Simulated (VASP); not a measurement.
SiB5:

```xyz
6
Lattice="4.0000 0.0000 0.0000 -2.0000 3.4641 0.0000 0.0000 0.0000 3.6800" Properties=species:S:1:pos:R:3 pbc="T T T"
Si    0.0000    0.0000    0.0000
B     2.0000    0.0000    1.8400
B     1.0000    1.7321    1.8400
B    -1.0000    1.7321    1.8400
B     0.0000    2.3094    0.0000
B     2.0000    1.1547    0.0000
```

```yaml
Program: VASP 6.6.1
Task: relaxation of cell and atoms
Functional: PBE
Potentials_or_basis: VASP PAW PBE potentials, release 64 (Si, B)
Cutoff: 500 eV
k_mesh: 5 × 5 × 4
Occupations: gaussian, width 0.2 eV
Spin: no spin polarisation
```

At the start: pressure -18.6 GPa; volume 8.50 Å³/atom.

Where does the relaxation end?

Over 8 steps the energy falls by 302.2 meV/atom and the volume is 8.53 Å³/atom (+0.4 %); space group P6/mmm (No. 191, to 0.1 Å) before and after.

Step by step:
```
step  energy change (eV)  largest force (eV/Å)  pressure (GPa)  volume (Å³)
   1              0.0000                0.0000          -18.64        50.99
   2             -0.9268                0.0000            5.40        43.93
   3             -0.9387                0.0000            8.79        43.31
   4             -1.3713                0.0000            9.59        44.05
   5             -1.4479                0.0000           20.20        44.96
   6             -1.7456                0.0000            7.76        48.35
   7             -1.8130                0.0000           -0.80        51.30
   8             -1.8129                0.0000           -0.47        51.17
```

Final structure:
```cif
data_structure
_symmetry_space_group_name_H-M 'P 1'
_symmetry_Int_Tables_number 1
_cell_length_a 3.5233
_cell_length_b 3.5233
_cell_length_c 4.7601
_cell_angle_alpha 90.000
_cell_angle_beta 90.000
_cell_angle_gamma 120.000
_cell_volume 51.17
loop_
_atom_site_label
_atom_site_type_symbol
_atom_site_fract_x
_atom_site_fract_y
_atom_site_fract_z
_atom_site_occupancy
Si1 Si 0.00000 0.00000 0.00000 1
B1 B 0.50000 0.00000 0.50000 1
B2 B 0.50000 0.50000 0.50000 1
B3 B 0.00000 0.50000 0.50000 1
B4 B 0.33333 0.66667 0.00000 1
B5 B 0.66667 0.33333 0.00000 1
```

Caveat: the k points lie up to 0.41 Å⁻¹ apart in the final cell, too coarse for converged energies and pressures of a metal; a cell axis changed by over 15 % at a fixed basis, so the end point is rough; an odd number of electrons without spin polarisation forces a metal; a magnetic or distorted state may lie lower.

Cost: the PBE cell relaxation behind this (6 atoms in its input) took 62 s of wall time on one MPI rank of Intel Xeon 8481C. Launch command: `mpirun -np 1 vasp_std > vasp.out`. The host was shared with other jobs, which can slow a run.
